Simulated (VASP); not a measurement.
# CrO2 (P-3m1) in VASP: single point with PBE

Aim: the single point of CrO2 with PBE.

Everything below comes from runs of VASP 6.6.1. Logs are shortened: lines on timing, memory, paths and dates and some standing lists are left out, and cuts for length are marked.

## 1. The cell of the first run

The structure is trigonal, space group P-3m1 (No. 164). The conventional cell has a = 2.893 Å, b = 2.893 Å, c = 5.365 Å, α = 90.00°, β = 90.00°, γ = 120.00°. Within 2.5 Å of Cr (site symmetry -3m) lie 6 O at 1.92 Å. Within 2.6 Å of O (site symmetry 3m) lie 3 Cr at 1.92 Å and 3 O at 2.53 Å.

## 2. Single point, PBE, collinear spin, ferromagnetic start

Input file INCAR:

```
SYSTEM = CrO2
ALGO = Normal
EDIFF = 1E-6
ENCUT = 700
GGA = PE
GGA_COMPAT = .FALSE.
ISIF = 2
ISMEAR = 0
ISPIN = 2
LASPH = .TRUE.
LCHARG = .TRUE.
LELF = .TRUE.
LMAXMIX = 4
LORBIT = 11
LREAL = .FALSE.
LVHAR = .TRUE.
LWAVE = .FALSE.
MAGMOM = 2 0 0
NBANDS = 24
NELM = 200
PREC = Accurate
SIGMA = 0.05
```

Input file KPOINTS:

```
k-points
0
G
  14 14 8
  0 0 0
```

Input file POSCAR:

```
CrO2
1.0
    2.8930527371      0.0000000000      0.0000000000
   -1.4465263685      2.5054571648      0.0000000000
    0.0000000000      0.0000000000      5.3648466927
Cr O
1 2
Direct
    0.0000000000      0.0000000000      0.0000000000
    0.3333333333      0.6666666667      0.1768082459
    0.6666666667      0.3333333333      0.8231917541
```

Potentials or basis: VASP PAW PBE potentials, release 64 (Cr_sv, O).

The run is started by

```bash
cat potpaw_PBE.64/Cr_sv/POTCAR potpaw_PBE.64/O/POTCAR > POTCAR
mpirun -np 1 vasp_std > vasp.out
```

OUTCAR:

```text
SYSTEM = CrO2
   EDIFF = 1E-6
   ENCUT = 700
   GGA = PE
   ISIF = 2
   ISMEAR = 0
   ISPIN = 2
   LASPH = .TRUE.
   LORBIT = 11
   LREAL = .FALSE.
   NELM = 200
   PREC = Accurate

 ion  position               nearest neighbor table
   1  0.000  0.000  0.000-   2 1.92   3 1.92   2 1.92   3 1.92   3 1.92   2 1.92
   2  0.333  0.667  0.177-   1 1.92   1 1.92   1 1.92
   3  0.667  0.333  0.823-   1 1.92   1 1.92   1 1.92

  LATTYP: Found a hexagonal cell.
 ALAT       =     2.8930527371
 C/A-ratio  =     1.8543895256

  Lattice vectors:

 A1 = (   2.8930527371,   0.0000000000,   0.0000000000)
 A2 = (  -1.4465263685,   2.5054571648,   0.0000000000)
 A3 = (   0.0000000000,   0.0000000000,   5.3648466927)

Analysis of symmetry for initial positions (statically):
=====================================================================
 Subroutine PRICEL returns:
 Original cell was already a primitive cell.

 Routine SETGRP: Setting up the symmetry group for a
 hexagonal supercell.

 Subroutine GETGRP returns: Found 12 space group operations
 (whereof 12 operations were pure point group operations)
 out of a pool of 24 trial point group operations.

The static configuration has the point symmetry D_3d.

Analysis of symmetry for dynamics (positions and initial velocities):
=====================================================================
 Subroutine PRICEL returns:
 Original cell was already a primitive cell.

 Routine SETGRP: Setting up the symmetry group for a
 hexagonal supercell.

 Subroutine GETGRP returns: Found 12 space group operations
 (whereof 12 operations were pure point group operations)
 out of a pool of 24 trial point group operations.

The dynamic configuration has the point symmetry D_3d.

Analysis of structural, dynamic, and magnetic symmetry:
=====================================================================
 Subroutine PRICEL returns:
 Original cell was already a primitive cell.

 Routine SETGRP: Setting up the symmetry group for a
 hexagonal supercell.

 Subroutine GETGRP returns: Found 12 space group operations
 (whereof 12 operations were pure point group operations)
 out of a pool of 24 trial point group operations.

The overall configuration has the point symmetry D_3d.

 Subroutine INISYM returns: Found 12 space group operations
 (whereof 12 operations are pure point group operations),
 and found     1 'primitive' translations

----------------------------------------------------------------------------------------

                                     Primitive cell

  volume of cell :      38.8867

  direct lattice vectors                    reciprocal lattice vectors
     2.893052737  0.000000000  0.000000000     0.345655642  0.199564378  0.000000000
    -1.446526369  2.505457165  0.000000000     0.000000000  0.399128755  0.000000000
     0.000000000  0.000000000  5.364846693     0.000000000  0.000000000  0.186398616

  length of vectors
     2.893052737  2.893052737  5.364846693     0.399128755  0.399128755  0.186398616

  position of ions in fractional coordinates (direct lattice)
     0.000000000  0.000000000  0.000000000
     0.333333333  0.666666667  0.176808246
     0.666666667  0.333333333  0.823191754

  ion indices of the primitive-cell ions
   primitive index   ion index
                 1           1
                 2           2
                 3           3

----------------------------------------------------------------------------------------

 KPOINTS: k-points

Automatic generation of k-mesh.
 Grid dimensions read from file:
 generate k-points for:   14   14    8

 Generating k-lattice:

  Cartesian coordinates                     Fractional coordinates (reciprocal lattice)
     0.024689689  0.014254598  0.000000000     0.071428571  0.000000000  0.000000000
     0.000000000  0.028509197  0.000000000     0.000000000  0.071428571  0.000000000
     0.000000000  0.000000000  0.023299827     0.000000000  0.000000000  0.125000000

  Length of vectors
     0.028509197  0.028509197  0.023299827

  Shift w.r.t. Gamma in fractional coordinates (k-lattice)
     0.000000000  0.000000000  0.000000000

 Subroutine IBZKPT returns following result:
 ===========================================

 Found    168 irreducible k-points:

 Following reciprocal coordinates:
            Coordinates               Weight
  0.000000  0.000000  0.000000      1.000000
  0.071429  0.000000  0.000000      6.000000
  0.142857  0.000000  0.000000      6.000000
  0.214286  0.000000  0.000000      6.000000
  0.285714  0.000000  0.000000      6.000000
  0.357143  0.000000  0.000000      6.000000
[... 16 lines left out ...]
  0.285714  0.285714  0.000000      6.000000
  0.357143  0.285714  0.000000      6.000000
 [... further k-points ...]
   k-points           NKPTS =    168   k-points in BZ     NKDIM =    168   number of bands    NBANDS=     24
   number of dos      NEDOS =    301   number of ions     NIONS =      3
   total plane-waves  NPLWV =  37632
   dimension x,y,z NGX =    28 NGY =   28 NGZ =   48
   dimension x,y,z NGXF=    56 NGYF=   56 NGZF=   96
   ions per type =               1   2
   NGX,Y,Z   is equivalent  to a cutoff of  16.09, 16.09, 14.87 a.u.
   NGXF,Y,Z  is equivalent  to a cutoff of  32.18, 32.18, 29.75 a.u.
 SYSTEM =  CrO2
   PREC   = accura    normal or accurate (medium, high low for compatibility)
   ISTART =      0    job   : 0-new  1-cont  2-samecut
   ICHARG =      2    charge: 1-file 2-atom 10-const
   ISPIN  =      2    spin polarized calculation?
   LNONCOLLINEAR =      F non collinear calculations
   LSORBIT =      F    spin-orbit coupling
   LASPH  =      T    aspherical Exc in radial PAW
   ENCUT  =  700.0 eV  51.45 Ry    7.17 a.u.   6.24  6.24 11.57*2*pi/ulx,y,z
   NELM   =    200;   NELMIN=  2; NELMDL= -5     # of ELM steps
   EDIFF  = 0.1E-05   stopping-criterion for ELM
   LREAL  =      F    real-space projection
   EDIFFG = 0.1E-04   stopping-criterion for IOM
   NSW    =      0    number of steps for IOM
   IBRION =     -1    ionic relax: 0-MD 1-quasi-New 2-CG
   NFREE  =      0    steps in history (QN), initial steepest desc. (CG)
   ISIF   =      2    stress and relaxation
   ISYM   =      2    0-nonsym 1-usesym 2-fastsym
   POTIM  = 0.5000    time-step for ionic-motion
   TEBEG  =    0.0;   TEEND  =   0.0 temperature during run
   PSTRESS=    0.0 pullay stress
   NELECT =      26.0000    total number of electrons
   NUPDOWN=      -1.0000    fix difference up-down
   EMIN   =  10.00;   EMAX   =-10.00  energy-range for DOS
   EFERMI =   0.00;   METHOD = LEGACY
   ISMEAR =     0;   SIGMA  =   0.05  broadening in eV -4-tet -1-fermi 0-gaus
   EFERMI_NEDOS =   21; number of points for ismear=-14 and -15
   IALGO  =     38    algorithm
   IMIX   =      4    mixing-type and parameters
     AMIX     =   0.40;   BMIX     =  1.00
     AMIX_MAG =   1.60;   BMIX_MAG =  1.00
  volume/ion in A,a.u.               =      12.96        87.47
  Fermi-wavevector in a.u.,A,eV,Ry     =   1.431525  2.705191 27.881943  2.049265
  Thomas-Fermi vector in A             =   2.551252
   LORBIT       =     11    0 simple, 1 ext, 2 COOP (PROOUT), +10 PAW based schemes
   GGA     = PE    functional components
   LHFCALC =     F    Hartree Fock is set to
   AEXX    =    0.0000 exact exchange contribution
   IVDW    =     0    specifies the selected vdW correction
   LEPSILON=     F    determine dielectric tensor
   LRPA    =     F    only Hartree local field effects (RPA)
 spin polarized calculation
 Gauss-broadening in eV      SIGMA  =   0.05
  energy-cutoff  :      700.00
  volume of cell :       38.89
 maximum number of plane-waves:      1658
 NGX is ok and might be reduce to    28

 number of electron      25.9999991 magnetization       2.0000589

 Free energy of the ion-electron system (eV)
  ---------------------------------------------------
  ext. energy  EPLUGINS =         0.00000000
  ---------------------------------------------------
  free energy    TOTEN  =       -24.88135426 eV

  energy without entropy =      -24.87930150  energy(sigma->0) =      -24.88032788

 E-fermi :   3.0727     XC(G=0):  -9.6250

 val. band max:        3.0690756182   @ k =   0.1429   0.1429   0.0000
 cond. band min:       3.0776729529   @ k =   0.4286   0.0714   0.0000
 fundamental gap:      0.0085973347
 Fermi energy:         3.0726533659

 spin component 1

 k-point     1 :       0.0000    0.0000    0.0000
  band No.  band energies     occupation
      1     -70.3514      1.00000
      2     -41.6474      1.00000
      3     -41.5404      1.00000
      4     -41.5404      1.00000
      5     -16.4630      1.00000
      6     -14.3860      1.00000
[... 16 lines left out ...]
     23      22.6270      0.00000
     24      25.4920      0.00000
[... 598 lines left out ...]
      2     -41.7296      1.00000
      3     -41.6907      1.00000
      4     -41.5977      1.00000
      5     -14.8669      1.00000
      6     -14.8310      1.00000
[... 16 lines left out ...]
     23      19.2962      0.00000
     24      19.9256      0.00000

 [... further k-points ...]

 spin component 2

 k-point     1 :       0.0000    0.0000    0.0000
  band No.  band energies     occupation
      1     -68.1025      1.00000
      2     -39.4040      1.00000
      3     -39.3529      1.00000
      4     -39.3529      1.00000
      5     -16.4707      1.00000
      6     -14.4537      1.00000
[... 16 lines left out ...]
     23      23.2648      0.00000
     24      26.1039      0.00000
[... 598 lines left out ...]
      2     -39.5673      1.00000
      3     -39.5228      1.00000
      4     -39.3439      1.00000
      5     -14.9175      1.00000
      6     -14.8800      1.00000
[... 16 lines left out ...]
     23      19.8671      0.00000
     24      20.5436      0.00000

 [... further k-points ...]
[... 5 lines left out ...]
  --------------------------------------------------------------------------------------
  -------------------------------------------------------------------------------------
  Total       -0.0874135     -0.0874135     -0.1287004     -0.0000000      0.0000000      0.0000000
  in kB       -3.6015415     -3.6015415     -5.3026135     -0.0000000      0.0000000      0.0000000
  external PRESSURE =      -4.1685655 kB  Pullay stress =       0.0000000 kB

 VOLUME and BASIS-vectors are now :
 -----------------------------------------------------------------------------
  energy-cutoff  :      700.00
  volume of cell :       38.89
      direct lattice vectors                 reciprocal lattice vectors
     2.893052737  0.000000000  0.000000000     0.345655642  0.199564378  0.000000000
    -1.446526369  2.505457165  0.000000000     0.000000000  0.399128755  0.000000000
     0.000000000  0.000000000  5.364846693     0.000000000  0.000000000  0.186398616

 POSITION                                       TOTAL-FORCE (eV/Angst)
 -----------------------------------------------------------------------------------
      0.00000      0.00000      0.00000         0.000000      0.000000      0.000000
     -0.00000      1.67030      0.94855         0.000000      0.000000     -0.019887
      1.44653      0.83515      4.41630        -0.000000      0.000000      0.019887
 -----------------------------------------------------------------------------------
    total drift:                                0.000000     -0.000000      0.000000

  FREE ENERGIE OF THE ION-ELECTRON SYSTEM (eV)
  ---------------------------------------------------
  free  energy   TOTEN  =       -24.8813542633 eV

  energy  without entropy=      -24.8793015047  energy(sigma->0) =      -24.88032788

 total charge

# of ion       s       p       d       tot
------------------------------------------
    1        2.152   6.046   3.400  11.599
    2        1.576   3.428   0.000   5.004
    3        1.576   3.428   0.000   5.004
--------------------------------------------------
tot          5.304  12.902   3.400  21.607

 magnetization (x)

# of ion       s       p       d       tot
------------------------------------------
    1        0.014   0.008   1.912   1.934
    2        0.000  -0.058   0.000  -0.058
    3        0.000  -0.058   0.000  -0.058
--------------------------------------------------
tot          0.014  -0.109   1.912   1.817
```

Run time: 4 min. Hardware: 1 thread of Intel Xeon 6975P-C (Granite Rapids), shared host; peak memory 0.46 GiB.

What came out:

```
Free energy                                           : -24.8814 eV
Pressure                                              : -0.4 GPa
Largest force                                         : 0.020 eV/Å
Band gap on the k mesh                                : zero (filled and empty bands overlap)
Net moment                                            : 2.00 μB per cell
Site moments                                          : Cr +1.93; O -0.06 μB
Valence electrons inside the program's atomic spheres : Cr 11.60; O 5.00
```

Forces on the atoms (eV/Å):
```
Cr   0.000  0.000  0.000
O    0.000  0.000 -0.020
O    0.000  0.000  0.020
```

Stress tensor (GPa, compression positive):
```
-0.36  0.00  0.00
 0.00 -0.36  0.00
 0.00  0.00 -0.53
```

Caveat: a cell with one magnetic atom can't hold antiferromagnetic order, which such compounds often take; semilocal functionals often make such compounds metallic where correlation or magnetic order opens a gap, which also shifts bond lengths.
